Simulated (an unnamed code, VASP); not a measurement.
# Two plane-wave programs on SrInH3

Contents of INCAR:

```
  ALGO = Normal
  EDIFF = 1E-6
  EDIFFG = -0.04
  ENCUT = 600
  GGA = PE
  IBRION = 2
  ISIF = 3
  ISMEAR = 0
  LASPH = T
  LCHARG = F
  LREAL = F
  LWAVE = F
  NELM = 100
  NSW = 90
  PREC = Accurate
  SIGMA = 0.1
```

File KPOINTS:

```
k-points
0
Gamma
  4 4 4
```

The input POSCAR:

```
SrInH3
1.0
    4.3757568700      0.0000000000      0.0000000000
    0.0000000000      4.3757568700      0.0000000000
    0.0000000000      0.0000000000      4.3757568700
Sr In H
1 1 3
Direct
    0.5000000000      0.5000000000      0.5000000000
    0.0000000000      0.0000000000      0.0000000000
    0.5000000000      0.5000000000      0.0000000000
    0.5000000000      0.0000000000      0.5000000000
    0.0000000000      0.5000000000      0.5000000000
```

Input for the unnamed code:

```yaml
crystal:
  lattice:
    - [4.37575687, 0.0, 0.0]
    - [0.0, 4.37575687, 0.0]
    - [0.0, 0.0, 4.37575687]
  atoms:
    - { symbol: Sr, position: [0.5, 0.5, 0.5] }
    - { symbol: In, position: [0.0, 0.0, 0.0] }
    - { symbol: H, position: [0.5, 0.5, 0.0] }
    - { symbol: H, position: [0.5, 0.0, 0.5] }
    - { symbol: H, position: [0.0, 0.5, 0.5] }
basis:
  ecutwfc: 420
kpoints:
  mp_grid: { grid: [4, 4, 4] }
hamiltonian:
  xc: pbe
scf:
  occupations: { method: gaussian, width: 0.1 }
  lower_state_search: "off"
output:
  forces: true
  stress: true
  eigenvalues: true
relax:
  adjacent_minimum: "off"
  f_tol: 0.04
  max_steps: 70
  cell: { stress_tol: 0.4 }
```

Change from the starting cell: species swapped into the Ca3TlN type (Pm-3m, No. 221).

Alike in both runs: task relaxation of cell and atoms; functional PBE; k mesh 4 × 4 × 4; occupations gaussian, width 0.1 eV; no spin polarisation.

```csv
,VASP,unnamed code
version,VASP 6.6.1,unnamed code
potentials or method,"VASP PAW PBE potentials, release 64 (Sr_sv, In_d, H), cutoff 600 eV","scalar-relativistic, plane waves, PAW"
valence electrons in the cell,26,26
```

|  | VASP | unnamed code | unnamed code less VASP |
| --- | --- | --- | --- |
| gap on the k mesh at the Fermi level, each at its own relaxed structure (eV) | 0.38 | 0.35 | -0.027 |
| relaxed volume (Å³/atom) | 20.37 | 20.17 | -0.201 |
| relaxed cell length with the largest relative difference (Å) | 4.670 | 4.654 | -0.0154 |

Noted on VASP's run: the volume moved by over 15 %.

Time and hardware:

|  | unnamed code | VASP |
| --- | --- | --- |
| wall time | 4.3 s | not given |
| run on | 1 thread | 1 core |
| processor | Arm Neoverse V2 | Intel Xeon 6975P-C |
| launch command | `dft run input.yaml --threads 1 --pin off --max-ram 2560MiB --backend cpu --events-out ev --progress --plain --runs-dir out` | `mpirun -np 1 vasp_std > vasp.out` |

Each time is that of a single run on a shared host, so it is rough. The unnamed code's time covers its whole relaxation, of 4 steps. The unnamed code was a development build. These times show the scale of the cost.
